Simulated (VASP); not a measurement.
Write the native input for VASP 6.6.1 that does the following.

```
Task                   : single point
Functional             : PBEsol
Potentials or basis    : VASP PAW PBE potentials, release 64 (Mo_sv, S)
Cutoff                 : 500 eV
k mesh                 : 3 × 3 × 3
Occupations            : fermi-dirac, width 0.1 eV
Spin                   : no spin polarisation
Dipole correction      : no
Further INCAR settings : ALGO = Normal; EDIFF = 1e-06; NBANDS = 64
```

The structure of MoS2 lies in POSCAR:

```
MoS2
1.0
    6.4549300000      0.0000000000      0.0000000000
   -3.2274650000      5.5901333597      0.0000000000
    0.0000000000      0.0000000000      6.3124730000
Mo S
4 8
Direct
    0.0000000000      0.0000000000      0.5000000000
    0.0000000000      0.5000000000      0.5000000000
    0.5000000000      0.0000000000      0.5000000000
    0.5000000000      0.5000000000      0.5000000000
    0.1666666667      0.3333333333      0.2553200000
    0.3333333333      0.1666666667      0.7446800000
    0.1666666667      0.8333333333      0.2553200000
    0.3333333333      0.6666666667      0.7446800000
    0.6666666667      0.3333333333      0.2553200000
    0.8333333333      0.1666666667      0.7446800000
    0.6666666667      0.8333333333      0.2553200000
    0.8333333333      0.6666666667      0.7446800000
```

One way to write it, as run:

INCAR

```
PREC = Accurate
ENCUT = 500
EDIFF = 1E-6
ISMEAR = -1
SIGMA = 0.1
LREAL = F
LASPH = T
NELM = 120
ALGO = Normal
ISIF = 2
LWAVE = F
LCHARG = F
GGA = PS
NBANDS = 64
GGA_COMPAT = F
```

KPOINTS

```
Automatic mesh
0
Gamma
  3 3 3
```

Potentials or basis: VASP PAW PBE potentials, release 64 (Mo_sv, S).

Launch:

```bash
$ cat potpaw_PBE.64/Mo_sv/POTCAR potpaw_PBE.64/S/POTCAR > POTCAR
$ mpirun -np 1 vasp_std > vasp.out
```

It gave:

```
Pressure               : -3.4 GPa
Largest force          : 0.003 eV/Å
Band gap on the k mesh : zero (bands 52 and 53 overlap by 0.70 eV)
```

Caveat: the k points lie up to 0.37 Å⁻¹ apart, too coarse for converged energies and pressures of a metal; the PAW data sets were made with another functional, which shifts forces and pressure a little; this functional lacks dispersion, which binds layers or chains, so the pressure and a relaxed spacing across them are unreliable.

It took 110 s on 1 thread of AMD EPYC 7R43 64-Core Processor (Zen 3), on a shared host, peak memory 0.31 GiB.
